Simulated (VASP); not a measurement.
A run of VASP 6.6.1 is set up as follows.

The input INCAR:

```
ALGO = Normal ; DIPOL = 0.5 0.5 0.326
EDIFF = 1E-6 ; ENCUT = 520
GGA = CA ; IDIPOL = 3
ISIF = 2 ; ISMEAR = 0
LASPH = T ; LCHARG = T
LDIPOL = T ; LELF = T
LREAL = F ; LVACPOTAV = T
LVHAR = T ; LWAVE = F
NBANDS = 44 ; NELM = 80
PREC = Accurate ; SIGMA = 0.1
```

The input KPOINTS:

```
k-points
0
Gamma
  6 6 1
```

POSCAR

```
Ta3H
1.0
    4.6002247492      0.0000000000      0.0000000000
   -2.3001123746      3.9839114959      0.0000000000
    0.0000000000      0.0000000000     22.4017722044
Ta H
6 2
Direct
    0.6666666667      0.3333333333      0.1785573018
    0.3333333333      0.6666666667      0.2204743848
    0.0000000000      0.0000000000      0.2623914678
    0.6666666667      0.3333333333      0.3016814391
    0.3333333333      0.6666666667      0.3385386112
    0.0000000000      0.0000000000      0.3750494438
    0.1708412725      0.6666666667      0.4665600609
    0.4958253942      0.6666666667      0.4665600609
```

Potentials or basis: VASP PAW LDA potentials, release 64 (Ta_pv, H).

The run is started by

```sh
$ cat potpaw_LDA.64/Ta_pv/POTCAR potpaw_LDA.64/H/POTCAR > POTCAR
$ mpirun -np 1 vasp_std > vasp.out
```

(1) What does it give for the largest force?

(2) Estimate the band gap on the k mesh.

Results:

(1) 2.083 eV/Å.

(2) zero (bands 34 and 35 overlap by 0.09 eV).

Caveat: spin-orbit coupling is left out, which moves the levels of the heavy elements.

Timing: the LDA single point behind this (8 atoms in its input) took 4.4 min of wall time on one MPI rank of Intel Xeon 6975P-C (Granite Rapids). The host was shared with other jobs.
